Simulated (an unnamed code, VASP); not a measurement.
## One calculation of Ti, two programs

```xyz
2
Lattice="0.0000 2.7912 2.7912 2.7912 0.0000 2.7912 2.7912 2.7912 0.0000" Properties=species:S:1:pos:R:3 pbc="T T T"
Ti   -0.6978   -0.6978   -0.6978
Ti    0.6978    0.6978    0.6978
```

Alike in both runs: task single point; functional PBEsol; k mesh 9 × 9 × 9; occupations fermi-dirac, width 0.05 eV; no spin polarisation.

|  | VASP | unnamed code |
| --- | --- | --- |
| version | VASP 6.6.1 | unnamed code |
| potentials or method | VASP PAW PBE potentials, release 64 (Ti_sv), cutoff 500 eV | all-electron LAPW, scalar-relativistic |

The unnamed code gave:

* pressure (GPa): -1.1

Problem. Estimate VASP's values.

Solution. Pressure (GPa): -1.0.

VASP's potentials were made for PBE, not for PBEsol. The unnamed code ran all-electron here, and VASP with PAW potentials.

How long it took:

- unnamed code: 9 s of wall time on 1 thread of an Arm Neoverse V2, started by `dft run input.yaml --threads 1 --pin off --max-ram 2048MiB --backend cpu --events-out ev --progress --plain --runs-dir out`.

Each time is that of a single run on a shared host, so it is rough. A time includes anything else that the run computed. The unnamed code was a development build.
